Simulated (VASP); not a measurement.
# FeGe (P6/mmm) in VASP: further runs

Runs on FeGe. Level: LDA. Tasks: single point.

Program: VASP 6.6.1. These are calculated values, not measurements. Logs are shortened: lines on timing, memory, paths and dates and some standing lists are left out, and cuts for length are marked.

## (1) The cell of the first run

It takes space group P6/mmm (No. 191, hexagonal). The conventional cell has a = 4.869 Å, b = 4.869 Å, c = 3.898 Å, α = 90.00°, β = 90.00°, γ = 120.00°. Ge (site symmetry -6m2) has 6 Fe at 2.40 Å and 3 Ge at 2.81 Å within 3.2 Å. Ge (site symmetry 6/mmm) has 6 Fe at 2.43 Å within 3.2 Å. Within 3.2 Å of Fe (site symmetry mmm) lie 6 Ge at 2.40 to 2.43 Å and 4 Fe at 2.43 Å.

## (2) Single point, LDA, collinear spin, ferromagnetic start

INCAR

```
SYSTEM = FeGe
ALGO = Normal
EDIFF = 1E-6
ENCUT = 520
GGA = CA
ISIF = 2
ISMEAR = -1
ISPIN = 2
LASPH = .TRUE.
LCHARG = .TRUE.
LELF = .TRUE.
LMAXMIX = 4
LORBIT = 11
LREAL = .FALSE.
LVHAR = .TRUE.
LWAVE = .FALSE.
MAGMOM = 0 0 0 3 3 3
NBANDS = 46
NELM = 150
PREC = Accurate
SIGMA = 0.05
```

KPOINTS

```
k-points
0
G
  6 6 7
  0 0 0
```

POSCAR

```
FeGe
1.0
    4.8685968017      0.0000000000      0.0000000000
   -2.4342984008      4.2163285110      0.0000000000
    0.0000000000      0.0000000000      3.8980144251
Ge Fe
3 3
Direct
    0.6666666667      0.3333333333      0.5000000000
    0.3333333333      0.6666666667      0.5000000000
    0.0000000000      0.0000000000      0.0000000000
    0.0000000000      0.5000000000      0.0000000000
    0.5000000000      0.5000000000      0.0000000000
    0.5000000000      0.0000000000      0.0000000000
```

Potentials or basis: VASP PAW LDA potentials, release 64 (Ge_d, Fe).

Launch:

```console
$ cat potpaw_LDA.64/Ge_d/POTCAR potpaw_LDA.64/Fe/POTCAR > POTCAR
$ mpirun -np 1 vasp_std > vasp.out
```

OUTCAR:

```text
SYSTEM = FeGe
   EDIFF = 1E-6
   ENCUT = 520
   GGA = CA
   ISIF = 2
   ISMEAR = -1
   ISPIN = 2
   LASPH = .TRUE.
   LORBIT = 11
   LREAL = .FALSE.
   NELM = 150
   PREC = Accurate

 ion  position               nearest neighbor table
   1  0.667  0.333  0.500-   6 2.40   6 2.40   4 2.40   4 2.40   5 2.40   5 2.40   2 2.81   2 2.81
                             2 2.81
   2  0.333  0.667  0.500-   6 2.40   6 2.40   4 2.40   4 2.40   5 2.40   5 2.40   1 2.81   1 2.81
                             1 2.81
   3  0.000  0.000  0.000-   4 2.43   4 2.43   5 2.43   5 2.43   6 2.43   6 2.43
   4  0.000  0.500  0.000-   1 2.40   2 2.40   1 2.40   2 2.40   3 2.43   3 2.43   6 2.43   6 2.43
                             5 2.43   5 2.43
   5  0.500  0.500  0.000-   1 2.40   2 2.40   1 2.40   2 2.40   6 2.43   6 2.43   3 2.43   3 2.43
                             4 2.43   4 2.43
   6  0.500  0.000  0.000-   1 2.40   2 2.40   1 2.40   2 2.40   5 2.43   5 2.43   4 2.43   4 2.43
                             3 2.43   3 2.43

  LATTYP: Found a hexagonal cell.
 ALAT       =     4.8685968017
 C/A-ratio  =     0.8006443302

  Lattice vectors:

 A1 = (   4.8685968017,   0.0000000000,   0.0000000000)
 A2 = (  -2.4342984008,   4.2163285110,   0.0000000000)
 A3 = (   0.0000000000,   0.0000000000,   3.8980144251)

Analysis of symmetry for initial positions (statically):
=====================================================================
 Subroutine PRICEL returns:
 Original cell was already a primitive cell.

 Routine SETGRP: Setting up the symmetry group for a
 hexagonal supercell.

 Subroutine GETGRP returns: Found 24 space group operations
 (whereof 24 operations were pure point group operations)
 out of a pool of 24 trial point group operations.

The static configuration has the point symmetry D_6h.

Analysis of symmetry for dynamics (positions and initial velocities):
=====================================================================
 Subroutine PRICEL returns:
 Original cell was already a primitive cell.

 Routine SETGRP: Setting up the symmetry group for a
 hexagonal supercell.

 Subroutine GETGRP returns: Found 24 space group operations
 (whereof 24 operations were pure point group operations)
 out of a pool of 24 trial point group operations.

The dynamic configuration has the point symmetry D_6h.

Analysis of structural, dynamic, and magnetic symmetry:
=====================================================================
 Subroutine PRICEL returns:
 Original cell was already a primitive cell.

 Routine SETGRP: Setting up the symmetry group for a
 hexagonal supercell.

 Subroutine GETGRP returns: Found 24 space group operations
 (whereof 24 operations were pure point group operations)
 out of a pool of 24 trial point group operations.

The overall configuration has the point symmetry D_6h.

 Subroutine INISYM returns: Found 24 space group operations
 (whereof 24 operations are pure point group operations),
 and found     1 'primitive' translations

----------------------------------------------------------------------------------------

                                     Primitive cell

  volume of cell :      80.0169

  direct lattice vectors                    reciprocal lattice vectors
     4.868596802  0.000000000  0.000000000     0.205397991  0.118586585  0.000000000
    -2.434298401  4.216328511  0.000000000     0.000000000  0.237173170  0.000000000
     0.000000000  0.000000000  3.898014425     0.000000000  0.000000000  0.256540867

  length of vectors
     4.868596802  4.868596802  3.898014425     0.237173170  0.237173170  0.256540867

  position of ions in fractional coordinates (direct lattice)
     0.666666667  0.333333333  0.500000000
     0.333333333  0.666666667  0.500000000
     0.000000000  0.000000000  0.000000000
     0.000000000  0.500000000  0.000000000
     0.500000000  0.500000000  0.000000000
     0.500000000  0.000000000  0.000000000

  ion indices of the primitive-cell ions
   primitive index   ion index
                 1           1
                 2           2
                 3           3
                 4           4
                 5           5
                 6           6

[... 52 lines left out ...]
 [... further k-points ...]
   k-points           NKPTS =     28   k-points in BZ     NKDIM =     28   number of bands    NBANDS=     46
   number of dos      NEDOS =    301   number of ions     NIONS =      6
   total plane-waves  NPLWV =  38880
   dimension x,y,z NGX =    36 NGY =   36 NGZ =   30
   dimension x,y,z NGXF=    72 NGYF=   72 NGZF=   60
   ions per type =               3   3
   NGX,Y,Z   is equivalent  to a cutoff of  12.29, 12.29, 12.79 a.u.
   NGXF,Y,Z  is equivalent  to a cutoff of  24.59, 24.59, 25.59 a.u.
 SYSTEM =  FeGe
   PREC   = accura    normal or accurate (medium, high low for compatibility)
   ISTART =      0    job   : 0-new  1-cont  2-samecut
   ICHARG =      2    charge: 1-file 2-atom 10-const
   ISPIN  =      2    spin polarized calculation?
   LNONCOLLINEAR =      F non collinear calculations
   LSORBIT =      F    spin-orbit coupling
   LASPH  =      T    aspherical Exc in radial PAW
   ENCUT  =  520.0 eV  38.22 Ry    6.18 a.u.   9.05  9.05  7.25*2*pi/ulx,y,z
   NELM   =    150;   NELMIN=  2; NELMDL= -5     # of ELM steps
   EDIFF  = 0.1E-05   stopping-criterion for ELM
   LREAL  =      F    real-space projection
   EDIFFG = 0.1E-04   stopping-criterion for IOM
   NSW    =      0    number of steps for IOM
   IBRION =     -1    ionic relax: 0-MD 1-quasi-New 2-CG
   NFREE  =      0    steps in history (QN), initial steepest desc. (CG)
   ISIF   =      2    stress and relaxation
   ISYM   =      2    0-nonsym 1-usesym 2-fastsym
   POTIM  = 0.5000    time-step for ionic-motion
   TEBEG  =    0.0;   TEEND  =   0.0 temperature during run
   PSTRESS=    0.0 pullay stress
   NELECT =      66.0000    total number of electrons
   NUPDOWN=      -1.0000    fix difference up-down
   EMIN   =  10.00;   EMAX   =-10.00  energy-range for DOS
   EFERMI =   0.00;   METHOD = LEGACY
   ISMEAR =    -1;   SIGMA  =   0.05  broadening in eV -4-tet -1-fermi 0-gaus
   EFERMI_NEDOS =   21; number of points for ismear=-14 and -15
   IALGO  =     38    algorithm
   IMIX   =      4    mixing-type and parameters
     AMIX     =   0.40;   BMIX     =  1.00
     AMIX_MAG =   1.60;   BMIX_MAG =  1.00
  volume/ion in A,a.u.               =      13.34        90.00
  Fermi-wavevector in a.u.,A,eV,Ry     =   1.535308  2.901312 32.071263  2.357171
  Thomas-Fermi vector in A             =   2.642115
   LORBIT       =     11    0 simple, 1 ext, 2 COOP (PROOUT), +10 PAW based schemes
   GGA     = CA    functional components
   LHFCALC =     F    Hartree Fock is set to
   AEXX    =    0.0000 exact exchange contribution
   IVDW    =     0    specifies the selected vdW correction
   LEPSILON=     F    determine dielectric tensor
   LRPA    =     F    only Hartree local field effects (RPA)
 spin polarized calculation
  energy-cutoff  :      520.00
  volume of cell :       80.02
 maximum number of plane-waves:      2184
   NGX = 19   NGY = 19   NGZ = 15

 number of electron      66.0000013 magnetization       3.1594601

 Free energy of the ion-electron system (eV)
  ---------------------------------------------------
  ext. energy  EPLUGINS =         0.00000000
  ---------------------------------------------------
  free energy    TOTEN  =       -44.80007624 eV

  energy without entropy =      -44.75540817  energy(sigma->0) =      -44.77774221

 E-fermi :   7.5094     XC(G=0): -12.7998

 val. band max:        7.4984660956   @ k =   0.5000  -0.0000   0.2857
 cond. band min:       7.5147463452   @ k =   0.0000   0.0000   0.2857
 fundamental gap:      0.0162802495
 Fermi energy:         7.5094100153

 spin component 1

 k-point     1 :       0.0000    0.0000    0.0000
  band No.  band energies     occupation
      1     -17.4685      1.00000
      2     -17.3889      1.00000
      3     -17.3889      1.00000
      4     -17.2927      1.00000
      5     -17.2927      1.00000
      6     -17.2690      1.00000
[... 1141 lines left out ...]
     44      15.9807      0.00000
     45      16.8269      0.00000

 [... further k-points ...]

 spin component 2

 k-point     1 :       0.0000    0.0000    0.0000
  band No.  band energies     occupation
      1     -17.4747      1.00000
      2     -17.3982      1.00000
      3     -17.3982      1.00000
      4     -17.3005      1.00000
      5     -17.3005      1.00000
      6     -17.2776      1.00000
[... 1141 lines left out ...]
     44      16.1399      0.00000
     45      17.0164      0.00000

 [... further k-points ...]

 [bands above 45 left out]

------------------------ aborting loop because EDIFF is reached ----------------------------------------

  FORCE on cell =-STRESS in cart. coord.  units (eV):
  Direction    XX          YY          ZZ          XY          YZ          ZX
  --------------------------------------------------------------------------------------
  -------------------------------------------------------------------------------------
  Total        0.2601025      0.2601025     -0.0038584      0.0000000     -0.0000000     -0.0000000
  in kB        5.2080285      5.2080285     -0.0772562      0.0000000     -0.0000000     -0.0000000
  external PRESSURE =       3.4462669 kB  Pullay stress =       0.0000000 kB

 VOLUME and BASIS-vectors are now :
 -----------------------------------------------------------------------------
  energy-cutoff  :      520.00
  volume of cell :       80.02
      direct lattice vectors                 reciprocal lattice vectors
     4.868596802  0.000000000  0.000000000     0.205397991  0.118586585  0.000000000
    -2.434298401  4.216328511  0.000000000     0.000000000  0.237173170  0.000000000
     0.000000000  0.000000000  3.898014425     0.000000000  0.000000000  0.256540867

 POSITION                                       TOTAL-FORCE (eV/Angst)
 -----------------------------------------------------------------------------------
      2.43430      1.40544      1.94901        -0.000000      0.000000      0.000000
     -0.00000      2.81089      1.94901         0.000000      0.000000      0.000000
      0.00000      0.00000      0.00000        -0.000000     -0.000000      0.000000
     -1.21715      2.10816      0.00000        -0.000000     -0.000000      0.000000
      1.21715      2.10816      0.00000        -0.000000     -0.000000      0.000000
      2.43430      0.00000      0.00000        -0.000000     -0.000000      0.000000
 -----------------------------------------------------------------------------------
    total drift:                                0.000000      0.000000     -0.000000

  FREE ENERGIE OF THE ION-ELECTRON SYSTEM (eV)
  ---------------------------------------------------
  free  energy   TOTEN  =       -44.8000762386 eV

  energy  without entropy=      -44.7554081736  energy(sigma->0) =      -44.77774221

 total charge

# of ion       s       p       d       tot
------------------------------------------
    1        1.139   1.280  10.113  12.532
    2        1.139   1.280  10.113  12.532
    3        1.155   1.190  10.077  12.422
    4        0.469   0.633   6.539   7.640
    5        0.469   0.633   6.539   7.640
    6        0.469   0.633   6.539   7.640
--------------------------------------------------
tot          4.839   5.648  49.919  60.406

 magnetization (x)

# of ion       s       p       d       tot
------------------------------------------
    1       -0.007  -0.037   0.000  -0.043
    2       -0.007  -0.037   0.000  -0.043
    3       -0.001  -0.058   0.009  -0.050
    4        0.002   0.003   1.089   1.095
    5        0.002   0.003   1.089   1.095
    6        0.002   0.003   1.089   1.095
--------------------------------------------------
tot         -0.008  -0.123   3.278   3.147
```

It took 7.7 min on 1 thread of Intel Xeon 8259CL, shared host; peak memory 0.23 GiB.

What came out:

```yaml
Free_energy: -44.8001 eV
Pressure: 0.3 GPa
Net_moment: 3.16 μB per cell
Site_moments: Ge -0.04, -0.05 (each value once); Fe +1.09 μB
Valence_electrons_inside_the_program's_atomic_spheres: Ge 12.53, 12.42 (each value once); Fe 7.64
```

Stress tensor (GPa, compression positive):
```
 0.52  0.00  0.00
 0.00  0.52  0.00
 0.00  0.00 -0.01
```

## (3) Single point, LDA, collinear spin, ferromagnetic start

This run uses another cell than the first one, of 14.84 Å³/atom.

INCAR

```
SYSTEM = FeGe
PREC     = Accurate       ! precision mode
ENCUT    = 520            ! plane-wave cutoff, eV
EDIFF    = 1E-7           ! SCF threshold, eV
ISMEAR   = -1             ! smearing method
SIGMA    = 0.05           ! smearing width, eV
LREAL    = .False.        ! projectors in reciprocal space
LASPH    = .True.         ! aspherical terms in the spheres
NELM     = 150            ! most SCF steps
ALGO     = Normal         ! electronic algorithm
ISIF     = 2              ! what is computed and relaxed
LWAVE    = .False.        ! write WAVECAR
LCHARG   = .False.        ! write CHGCAR
ISPIN    = 2              ! spin polarisation
MAGMOM   = 0 0 0 3 3 3    ! initial moments
LORBIT   = 11             ! projections on sites
LMAXMIX  = 4              ! l up to which the mixer works
GGA      = CA             ! functional
NBANDS   = 46             ! bands
```

KPOINTS

```
regular mesh
0
Gamma
  6 6 7
  0 0 0
```

POSCAR, as its differences from that of step 2:

```diff
@@ -2,5 +2,5 @@
 1.0
-    4.8685968017      0.0000000000      0.0000000000
-   -2.4342984008      4.2163285110      0.0000000000
-    0.0000000000      0.0000000000      3.8980144251
+    4.9976023358      0.0000000000      0.0000000000
+   -2.4988011679      4.3280505808      0.0000000000
+    0.0000000000      0.0000000000      4.1157613500
 Ge Fe
```

Potentials or basis: VASP PAW LDA potentials, release 64 (Ge_d, Fe).

Launch:

```console
$ cat potpaw_LDA.64/Ge_d/POTCAR potpaw_LDA.64/Fe/POTCAR > POTCAR
$ mpirun -np 1 vasp_std > vasp.out
```

Wall time 8.5 min (1 thread of Intel Xeon 8259CL, shared host); peak memory 0.26 GiB.

It converged, with:

```yaml
Free_energy: -44.3427 eV
Pressure: -14.6 GPa
Net_moment: 3.93 μB per cell
Site_moments: Ge -0.05, -0.07 (each value once); Fe +1.36 μB
Valence_electrons_inside_the_program's_atomic_spheres: Ge 12.37, 12.33 (each value once); Fe 7.38
```

Stress tensor (GPa, compression positive):
```
-14.08   0.00   0.00
  0.00 -14.08   0.00
  0.00   0.00 -15.66
```

Levels at points of the mesh, in eV from the Fermi level:
Spin up:
```csv
k point,band 32,band 33,band 34,band 35,band 36,band 37,band 38,band 39
"(0.00, 0.00, 0.00)",-1.01,-0.96,-0.96,-0.10,0.33,1.34,1.34,2.72
"(0.50, 0.00, 0.00)",-1.07,-0.97,0.60,0.63,0.96,1.50,1.75,3.00
```
Spin down:
| k point | band 28 | band 29 | band 30 | band 31 | band 32 | band 33 | band 34 | band 35 |
| --- | --- | --- | --- | --- | --- | --- | --- | --- |
| (0.00, 0.00, 0.00) | -1.43 | -1.43 | 0.16 | 0.16 | 0.33 | 0.43 | 0.43 | 0.92 |
| (0.50, 0.00, 0.00) | -1.44 | -0.79 | -0.44 | -0.38 | 0.20 | 0.40 | 1.40 | 1.44 |

Caveat: the cell stands under tension.
